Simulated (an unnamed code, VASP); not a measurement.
One calculation of Y, two programs

```
CELL_PARAMETERS angstrom
3.53927 0.00000 0.00000
-1.76964 3.06510 0.00000
0.00000 0.00000 5.52483
ATOMIC_POSITIONS crystal
Y 0.33333 0.66667 0.25000
Y 0.66667 0.33333 0.75000
```

Alike in both runs: task single point; functional LDA; k mesh 10 × 10 × 6; no spin polarisation.

|  | VASP | unnamed code |
| --- | --- | --- |
| version | VASP 6.6.1 | unnamed code |
| potentials or method | VASP PAW LDA potentials, release 64 (Y_sv) | plane waves (420 eV) with PAW, scalar-relativistic |
| plane-wave cutoff (eV) | 520 | 420 |
| occupations | methfessel-paxton of order 1, width 0.3 eV | cold, width 0.3 eV |
| valence electrons in the cell | 22 | 22 |

The unnamed code gave:

| Quantity | Value |
| --- | --- |
| pressure (GPa) | -0.1 |
| traceless stress, the component that is largest in VASP (GPa) | -0.04 |

**Question.** Estimate VASP's values.

**Answer.** Pressure (GPa): -0.2; traceless stress, the component that is largest in VASP (GPa): -0.11.

The unnamed code warns that its potentials were made for another functional, while VASP's fit it. LDA's correlation is that of Perdew and Zunger in VASP and of Perdew and Wang (1992) in the unnamed code.

Run times:

|  | VASP | unnamed code |
| --- | --- | --- |
| wall time | not given | 1.3 s |
| run on | 1 core | 2 threads |
| processor | virtual AMD Turin | Intel Xeon Platinum 8259CL (Skylake/Cascade Lake) |
| launch command | `mpirun -np 1 vasp_std > vasp.out` | `dft run input.yaml --threads 2 --pin off --max-ram 5120MiB --backend cpu --events-out ev --progress --plain --runs-dir out` |

Each time is that of a single run on a shared host, so it is rough. A run may also have computed things that aren't shown. The unnamed code was a development build. These times show the scale of the cost.
